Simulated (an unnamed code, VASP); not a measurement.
# One calculation of Nb2Br, two programs

The input INCAR:

```
SYSTEM = Nb2Br
PREC = Accurate ; ENCUT = 600
EDIFF = 1E-6 ; ISMEAR = 0
SIGMA = 0.1 ; LREAL = .FALSE.
LASPH = .TRUE. ; NELM = 80
ALGO = Normal ; ISIF = 3
LWAVE = .FALSE. ; LCHARG = .FALSE.
GGA = PE ; IBRION = 2
NSW = 90 ; EDIFFG = -0.04
```

File KPOINTS:

```
Automatic mesh
0
G
  4 4 4
  0 0 0
```

File POSCAR:

```
Nb2Br
1.0
    0.0000000000      4.5382455530      4.6963898553
    2.6300444420      0.0000000000      4.6963898553
    2.6300444420      4.5382455530      0.0000000000
Nb Br
4 2
Direct
    0.0830000000      0.4170000000      0.0830000000
    0.4170000000      0.0830000000      0.4170000000
    0.1670000000      0.8330000000      0.1670000000
    0.8330000000      0.1670000000      0.8330000000
    0.7500000000      0.7500000000      0.7500000000
    0.5000000000      0.5000000000      0.5000000000
```

Input for the unnamed code:

```yaml
crystal:
  lattice:
    - [0.0, 4.538245553, 4.6963898553]
    - [2.630044442, 0.0, 4.6963898553]
    - [2.630044442, 4.538245553, 0.0]
  atoms:
    - { symbol: Nb, position: [0.083, 0.417, 0.083] }
    - { symbol: Nb, position: [0.417, 0.083, 0.417] }
    - { symbol: Nb, position: [0.167, 0.833, 0.167] }
    - { symbol: Nb, position: [0.833, 0.167, 0.833] }
    - { symbol: Br, position: [0.75, 0.75, 0.75] }
    - { symbol: Br, position: [0.5, 0.5, 0.5] }
basis:
  ecutwfc: 420
kpoints:
  mp_grid: { grid: [4, 4, 4] }
hamiltonian:
  xc: pbe
scf:
  occupations: { method: gaussian, width: 0.1 }
  lower_state_search: "off"
output:
  forces: true
  stress: true
  eigenvalues: true
relax:
  adjacent_minimum: "off"
  f_tol: 0.04
  max_steps: 70
  cell: { stress_tol: 0.4 }
```

Alike in both runs: task relaxation of cell and atoms; functional PBE; k mesh 4 × 4 × 4; occupations gaussian, width 0.1 eV; no spin polarisation.

|  | VASP | unnamed code |
| --- | --- | --- |
| version | VASP 6.6.1 | unnamed code |
| potentials or method | VASP PAW PBE potentials, release 64 (Nb_sv, Br) | scalar-relativistic, plane waves, PAW |
| plane-wave cutoff (eV) | 600 | 420 |
| valence electrons in the cell | 66 | 66 |

The unnamed code gave:

* gap on the k mesh at the Fermi level, each at its own relaxed structure (eV): none
* relaxed volume (Å³/atom): 19.93
* relaxed length of the cell vector where the two differ most in proportion (Å): 5.232

Estimate VASP's values.

gap on the k mesh at the Fermi level, each at its own relaxed structure (eV): none; relaxed volume (Å³/atom): 19.82; relaxed length of the cell vector where the two differ most in proportion (Å): 5.216.

A gap of «none» marks a metal or a gap that the smearing closes.

The k mesh is coarse, so the values compare programs but aren't converged.

Run times:

- unnamed code: 75 s of wall time on 1 thread of an Intel Xeon Platinum 8488C (Sapphire Rapids), started by `dft run input.yaml --threads 1 --pin off --max-ram 2560MiB --backend cpu --events-out ev --progress --plain --runs-dir out`.

Each run was timed once on a shared host, so it is rough. The unnamed code's time covers its whole relaxation, of 16 steps. The unnamed code was a development build.
